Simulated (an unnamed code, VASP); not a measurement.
CuNiAu in VASP and in the unnamed code

```
Cu Ni Au
1.0
     2.74582    0.00000    0.00000
    -1.37291    2.37795    0.00000
     0.00000    0.00000    6.34098
Cu Ni Au
1 1 1
Cartesian
  0.0000 0.0000 2.2252
  1.3729 0.7927 4.1294
  0.0000 1.5853 6.3274
```

Alike in both runs: task single point; functional RPBE; k mesh 6 × 6 × 2; occupations gaussian, width 0.1 eV; no spin polarisation.

|  | VASP | unnamed code |
| --- | --- | --- |
| version | VASP 6.6.1 | unnamed code |
| potentials or method | VASP PAW PBE potentials, release 64 (Cu, Ni, Au), cutoff 600 eV | scalar-relativistic, plane waves, PAW |
| valence electrons in the cell | 32 | 56 |

The unnamed code gave:

* gap on the k mesh at the Fermi level (eV): none
* pressure (GPa): 5.0
* traceless stress, the component that is largest in VASP (GPa): 1.89
* rms of the force components (eV/Å): 0.020

Q: Estimate VASP's values.

A: gap on the k mesh at the Fermi level (eV): none; pressure (GPa): 5.1; traceless stress, the component that is largest in VASP (GPa): 1.90; rms of the force components (eV/Å): 0.027.

VASP's potentials were made for PBE, not for RPBE. Atom by atom the forces differ by 0.007 eV/Å (rms over components). A gap of «none» marks a metal or a gap that the smearing closes. The functional is the same, so the differences come from potentials, cutoffs and numerics. VASP's potentials hold 32 valence electrons a cell and the unnamed code's 56, so a difference there can come from the potentials and not from the codes.

The k mesh is coarse, so the values compare programs but aren't converged. Spin-orbit coupling is off throughout.

Time and hardware:

- unnamed code: 1.4 s of wall time on 1 thread (processor not recorded), started by `dft run input.yaml --threads 1 --pin off --max-ram 1331MiB --backend cpu --events-out ev --progress --plain --runs-dir out`.

Each run was timed once on a host shared with other jobs, which can slow it. A run may also have computed things that aren't shown. The unnamed code was a development build. These times show the scale of the cost.
